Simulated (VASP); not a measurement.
# Cr (Im-3m) in VASP: single point with PBEsol+D4

Aim: the single point of Cr with PBEsol+D4.

Program: VASP 6.6.1. These are calculated values, not measurements. Logs are shortened: lines on timing, memory, paths and dates and some standing lists are left out, and cuts for length are marked.

### Step 1. The cell of the first run

Symmetry: Im-3m, No. 229, cubic system. The conventional cell has a = 2.884 Å, b = 2.884 Å, c = 2.884 Å, α = 90.00°, β = 90.00°, γ = 90.00°. Within 3.3 Å of Cr (site symmetry m-3m) lie 14 Cr at 2.50 to 2.88 Å.

### Step 2. Single point, PBEsol+D4, collinear spin, ferromagnetic start

INCAR reads:

```
PREC     = Accurate       # precision mode
ENCUT    = 500            # plane-wave cutoff, eV
EDIFF    = 1E-6           # SCF threshold, eV
ISMEAR   = -1             # smearing method
SIGMA    = 0.15           # smearing width, eV
LREAL    = False          # projectors in reciprocal space
LASPH    = True           # aspherical terms in the spheres
NELM     = 200            # most SCF steps
ALGO     = Normal         # electronic algorithm
ISIF     = 2              # what is computed and relaxed
LWAVE    = False          # write WAVECAR
LCHARG   = False          # write CHGCAR
ISPIN    = 2              # spin polarisation
MAGMOM   = 2.1            # initial moments
LORBIT   = 11             # projections on sites
LMAXMIX  = 4              # l up to which the mixer works
GGA      = PS             # functional
IVDW     = 13             # dispersion correction
NBANDS   = 16             # bands
GGA_COMPAT= False
```

KPOINTS reads:

```
regular mesh
0
Gamma
  17 17 17
```

POSCAR reads:

```
Cr
1.0
   -1.4419500000      1.4419500000      1.4419500000
    1.4419500000     -1.4419500000      1.4419500000
    1.4419500000      1.4419500000     -1.4419500000
Cr
1
Direct
    0.0000000000      0.0000000000      0.0000000000
```

Potentials or basis: VASP PAW PBE potentials, release 64 (Cr_pv).

Launch:

```sh
> cat potpaw_PBE.64/Cr_pv/POTCAR > POTCAR
> mpirun -np 1 vasp_std > vasp.out
```

OUTCAR:

```text
PREC = Accurate
   ENCUT = 500
   EDIFF = 1E-6
   ISMEAR = -1
   LREAL = False
   LASPH = True
   NELM = 200
   ISIF = 2
   ISPIN = 2
   LORBIT = 11
   GGA = PS
   IVDW = 13

 ion  position               nearest neighbor table
   1  0.000  0.000  0.000-

  LATTYP: Found a body centered cubic cell.
 ALAT       =     2.8839000000

  Lattice vectors:

 A1 = (  -1.4419500000,   1.4419500000,   1.4419500000)
 A2 = (   1.4419500000,  -1.4419500000,   1.4419500000)
 A3 = (   1.4419500000,   1.4419500000,  -1.4419500000)

Analysis of symmetry for initial positions (statically):
=====================================================================
 Subroutine PRICEL returns:
 Original cell was already a primitive cell.

 Routine SETGRP: Setting up the symmetry group for a
 body centered cubic supercell.

 Subroutine GETGRP returns: Found 48 space group operations
 (whereof 48 operations were pure point group operations)
 out of a pool of 48 trial point group operations.

The static configuration has the point symmetry O_h .

Analysis of symmetry for dynamics (positions and initial velocities):
=====================================================================
 Subroutine PRICEL returns:
 Original cell was already a primitive cell.

 Routine SETGRP: Setting up the symmetry group for a
 body centered cubic supercell.

 Subroutine GETGRP returns: Found 48 space group operations
 (whereof 48 operations were pure point group operations)
 out of a pool of 48 trial point group operations.

The dynamic configuration has the point symmetry O_h .

Analysis of structural, dynamic, and magnetic symmetry:
=====================================================================
 Subroutine PRICEL returns:
 Original cell was already a primitive cell.

 Routine SETGRP: Setting up the symmetry group for a
 body centered cubic supercell.

 Subroutine GETGRP returns: Found 48 space group operations
 (whereof 48 operations were pure point group operations)
 out of a pool of 48 trial point group operations.

The overall configuration has the point symmetry O_h .

 Subroutine INISYM returns: Found 48 space group operations
 (whereof 48 operations are pure point group operations),
 and found     1 'primitive' translations

----------------------------------------------------------------------------------------

                                     Primitive cell

  volume of cell :      11.9925

  direct lattice vectors                    reciprocal lattice vectors
    -1.441950000  1.441950000  1.441950000     0.000000000  0.346752661  0.346752661
     1.441950000 -1.441950000  1.441950000     0.346752661  0.000000000  0.346752661
     1.441950000  1.441950000 -1.441950000     0.346752661  0.346752661  0.000000000

  length of vectors
     2.497530662  2.497530662  2.497530662     0.490382316  0.490382316  0.490382316

  position of ions in fractional coordinates (direct lattice)
     0.000000000  0.000000000  0.000000000

  ion indices of the primitive-cell ions
   primitive index   ion index
                 1           1

----------------------------------------------------------------------------------------

 KPOINTS: regular mesh

Automatic generation of k-mesh.
 Grid dimensions read from file:
 generate k-points for:   17   17   17

 Generating k-lattice:

  Cartesian coordinates                     Fractional coordinates (reciprocal lattice)
     0.000000000  0.020397215  0.020397215     0.058823529  0.000000000  0.000000000
     0.020397215  0.000000000  0.020397215     0.000000000  0.058823529  0.000000000
     0.020397215  0.020397215  0.000000000     0.000000000  0.000000000  0.058823529

  Length of vectors
     0.028846019  0.028846019  0.028846019

  Shift w.r.t. Gamma in fractional coordinates (k-lattice)
     0.000000000  0.000000000  0.000000000

 Subroutine IBZKPT returns following result:
 ===========================================

 Found    165 irreducible k-points:

 Following reciprocal coordinates:
            Coordinates               Weight
  0.000000  0.000000  0.000000      1.000000
  0.058824  0.000000  0.000000     12.000000
  0.117647  0.000000  0.000000     12.000000
  0.176471  0.000000  0.000000     12.000000
  0.235294  0.000000  0.000000     12.000000
  0.294118  0.000000  0.000000     12.000000
[... 16 lines left out ...]
  0.411765  0.117647  0.000000     48.000000
  0.176471  0.176471  0.000000     24.000000
 [... further k-points ...]
   k-points           NKPTS =    165   k-points in BZ     NKDIM =    165   number of bands    NBANDS=     16
   number of dos      NEDOS =    301   number of ions     NIONS =      1
   total plane-waves  NPLWV =   5832
   dimension x,y,z NGX =    18 NGY =   18 NGZ =   18
   dimension x,y,z NGXF=    36 NGYF=   36 NGZF=   36
   ions per type =               1
   NGX,Y,Z   is equivalent  to a cutoff of  11.98, 11.98, 11.98 a.u.
   NGXF,Y,Z  is equivalent  to a cutoff of  23.96, 23.96, 23.96 a.u.
 SYSTEM =  unknown system
   PREC   = accura    normal or accurate (medium, high low for compatibility)
   ISTART =      0    job   : 0-new  1-cont  2-samecut
   ICHARG =      2    charge: 1-file 2-atom 10-const
   ISPIN  =      2    spin polarized calculation?
   LNONCOLLINEAR =      F non collinear calculations
   LSORBIT =      F    spin-orbit coupling
   LASPH  =      T    aspherical Exc in radial PAW
   ENCUT  =  500.0 eV  36.75 Ry    6.06 a.u.   4.55  4.55  4.55*2*pi/ulx,y,z
   NELM   =    200;   NELMIN=  2; NELMDL= -5     # of ELM steps
   EDIFF  = 0.1E-05   stopping-criterion for ELM
   LREAL  =      F    real-space projection
   EDIFFG = 0.1E-04   stopping-criterion for IOM
   NSW    =      0    number of steps for IOM
   IBRION =     -1    ionic relax: 0-MD 1-quasi-New 2-CG
   NFREE  =      0    steps in history (QN), initial steepest desc. (CG)
   ISIF   =      2    stress and relaxation
   ISYM   =      2    0-nonsym 1-usesym 2-fastsym
   POTIM  = 0.5000    time-step for ionic-motion
   TEBEG  =    0.0;   TEEND  =   0.0 temperature during run
   PSTRESS=    0.0 pullay stress
   NELECT =      12.0000    total number of electrons
   NUPDOWN=      -1.0000    fix difference up-down
   EMIN   =  10.00;   EMAX   =-10.00  energy-range for DOS
   EFERMI =   0.00;   METHOD = LEGACY
   ISMEAR =    -1;   SIGMA  =   0.15  broadening in eV -4-tet -1-fermi 0-gaus
   EFERMI_NEDOS =   21; number of points for ismear=-14 and -15
   IALGO  =     38    algorithm
   IMIX   =      4    mixing-type and parameters
     AMIX     =   0.40;   BMIX     =  1.00
     AMIX_MAG =   1.60;   BMIX_MAG =  1.00
  volume/ion in A,a.u.               =      11.99        80.93
  Fermi-wavevector in a.u.,A,eV,Ry     =   1.637439  3.094310 36.480015  2.681205
  Thomas-Fermi vector in A             =   2.728578
   LORBIT       =     11    0 simple, 1 ext, 2 COOP (PROOUT), +10 PAW based schemes
   GGA     = PS    functional components
   LHFCALC =     F    Hartree Fock is set to
   AEXX    =    0.0000 exact exchange contribution
   IVDW    =    13    specifies the selected vdW correction
   LEPSILON=     F    determine dielectric tensor
   LRPA    =     F    only Hartree local field effects (RPA)
 spin polarized calculation
  energy-cutoff  :      500.00
  volume of cell :       11.99
 maximum number of plane-waves:       321
   NGX =  9   NGY =  9   NGZ =  9

 number of electron      11.9999982 magnetization       0.0004230

 number of electron      11.9999982 magnetization      -0.0001602

 Free energy of the ion-electron system (eV)
  ---------------------------------------------------
  ext. energy  EPLUGINS =         0.00000000
  ---------------------------------------------------
  free energy    TOTEN  =       -10.21970022 eV

  energy without entropy =      -10.15931609  energy(sigma->0) =      -10.18950816

 E-fermi :  10.2749     XC(G=0): -13.6136

 val. band max:       10.2701350319   @ k =  -0.1765   0.1765   0.1765
 cond. band min:      10.2867661995   @ k =   0.1765   0.0000   0.0000
 fundamental gap:      0.0166311676
 Fermi energy:        10.2748837175

 spin component 1

 k-point     1 :       0.0000    0.0000    0.0000
  band No.  band energies     occupation
      1     -32.3195      1.00000
      2     -32.3195      1.00000
      3     -32.3195      1.00000
      4       2.5535      1.00000
      5       9.4457      0.99604
      6       9.4457      0.99604
[... 8 lines left out ...]
     15      39.4506      0.00000
     16      43.6285      0.00000
[... 419 lines left out ...]
 k-point    24 :       0.1765    0.1765    0.0000
  band No.  band energies     occupation
      1     -32.8443      1.00000
      2     -32.4906      1.00000
      3     -32.3726      1.00000
      4       5.7302      1.00000
      5       8.5026      0.99999
      6       8.6822      0.99998
[... 8 lines left out ...]
     15      38.8144      0.00000
     16      42.0712      0.00000

 [... further k-points ...]

 spin component 2

 k-point     1 :       0.0000    0.0000    0.0000
  band No.  band energies     occupation
      1     -32.3199      1.00000
      2     -32.3199      1.00000
      3     -32.3199      1.00000
      4       2.5534      1.00000
      5       9.4456      0.99604
      6       9.4456      0.99604
[... 8 lines left out ...]
     15      39.4504      0.00000
     16      43.6284      0.00000
[... 419 lines left out ...]
 k-point    24 :       0.1765    0.1765    0.0000
  band No.  band energies     occupation
      1     -32.8446      1.00000
      2     -32.4909      1.00000
      3     -32.3730      1.00000
      4       5.7301      1.00000
      5       8.5024      0.99999
      6       8.6821      0.99998
[... 8 lines left out ...]
     15      38.8143      0.00000
     16      42.0712      0.00000

 [... further k-points ...]

------------------------ aborting loop because EDIFF is reached ----------------------------------------

  DFT-D4 for vdW energy calculation

  Edisp (eV):   -0.25020

  FORCE on cell =-STRESS in cart. coord.  units (eV):
  Direction    XX          YY          ZZ          XY          YZ          ZX
  --------------------------------------------------------------------------------------
  -------------------------------------------------------------------------------------
  Total      -1.57500    -1.57500    -1.57500     0.00000     0.00000     0.00000
  in kB    -210.41623  -210.41623  -210.41623     0.00000     0.00000     0.00000
  external pressure =     -210.42 kB  Pullay stress =        0.00 kB

 VOLUME and BASIS-vectors are now :
 -----------------------------------------------------------------------------
  energy-cutoff  :      500.00
  volume of cell :       11.99
      direct lattice vectors                 reciprocal lattice vectors
    -1.441950000  1.441950000  1.441950000     0.000000000  0.346752661  0.346752661
     1.441950000 -1.441950000  1.441950000     0.346752661  0.000000000  0.346752661
     1.441950000  1.441950000 -1.441950000     0.346752661  0.346752661  0.000000000

 POSITION                                       TOTAL-FORCE (eV/Angst)
 -----------------------------------------------------------------------------------
      0.00000      0.00000      0.00000        -0.000000     -0.000000      0.000000
 -----------------------------------------------------------------------------------
    total drift:                                0.000000      0.000000      0.000000

  FREE ENERGIE OF THE ION-ELECTRON SYSTEM (eV)
  ---------------------------------------------------
  free  energy   TOTEN  =       -10.4698996331 eV

  energy  without entropy=      -10.4095155022  energy(sigma->0) =      -10.43970757

 total charge

# of ion       s       p       d       tot
------------------------------------------
    1        0.417   6.383   4.174  10.975

 magnetization (x)

# of ion       s       p       d       tot
------------------------------------------
    1       -0.000   0.000  -0.000  -0.000
```

It took 46 s on 1 thread of Intel Xeon 8481C, shared host; peak memory 0.16 GiB.

Results:

| Quantity | Value |
| --- | --- |
| Free energy | -10.4699 eV |
| Pressure | -21.0 GPa |
| Band gap on the k mesh | zero (filled and empty bands overlap) |
| Net moment | 0.00 μB per cell |
| Valence electrons inside the program's atomic spheres | Cr 10.97 |
| Dispersion energy per atom | -0.250 eV |

Caveat: the cell stands under tension; an empty level that is flat over the whole mesh can mark a ghost state of the potentials, or a narrow d or f band; the moments typed at the start vanished in this run; the PAW data sets were made with another functional, which shifts forces and pressure a little.
